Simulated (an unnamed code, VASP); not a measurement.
## Two plane-wave programs on In3Sb

```
CELL_PARAMETERS angstrom
4.83696 0.00000 0.00000
0.00000 4.83696 0.00000
0.00000 0.00000 4.83696
ATOMIC_POSITIONS crystal
In 0.50000 0.50000 0.00000
In 0.50000 0.00000 0.50000
In 0.00000 0.50000 0.50000
Sb 0.00000 0.00000 0.00000
```

Alike in both runs: task single point; functional r2SCAN; k mesh 10 × 10 × 10; occupations fermi-dirac, width 0.5 eV; no spin polarisation.

```csv
,VASP,unnamed code
version,VASP 6.6.1,unnamed code
potentials or method,"VASP PAW PBE potentials, release 64 (In_d, Sb)","scalar-relativistic, plane waves, PAW"
plane-wave cutoff (eV),520,500
valence electrons in the cell,44,54
```

|  | VASP | unnamed code | unnamed code less VASP |
| --- | --- | --- | --- |
| gap on the k mesh at the Fermi level (eV) | none | none | - |
| pressure (GPa) | -0.7 | -0.7 | +0.03 |

VASP's potentials were made for PBE, not for r2SCAN. A gap of «none» marks a metal or a gap that the smearing closes. With one functional, cell and mesh, what is left measures potentials, basis and numerics. VASP's potentials hold 44 valence electrons a cell and the unnamed code's 54, so a difference there can come from the potentials and not from the codes.

Neither program's run includes spin-orbit coupling.

Run times:

|  | VASP | unnamed code |
| --- | --- | --- |
| wall time | not given | 74 s |
| run on | 1 core | 1 thread |
| processor | Intel Xeon 6975P-C (Granite Rapids) | Intel Xeon at 2.5 GHz (Skylake/Cascade Lake) |
| launch command | `mpirun -np 1 vasp_std > vasp.out` | `dft run input.yaml --threads 1 --pin off --max-ram 2560MiB --backend cpu --events-out ev --progress --plain --runs-dir out` |

Each run was timed once on a host shared with other jobs, which can slow it. A run may also have computed things that aren't shown. The unnamed code was a development build. These times show the scale of the cost.
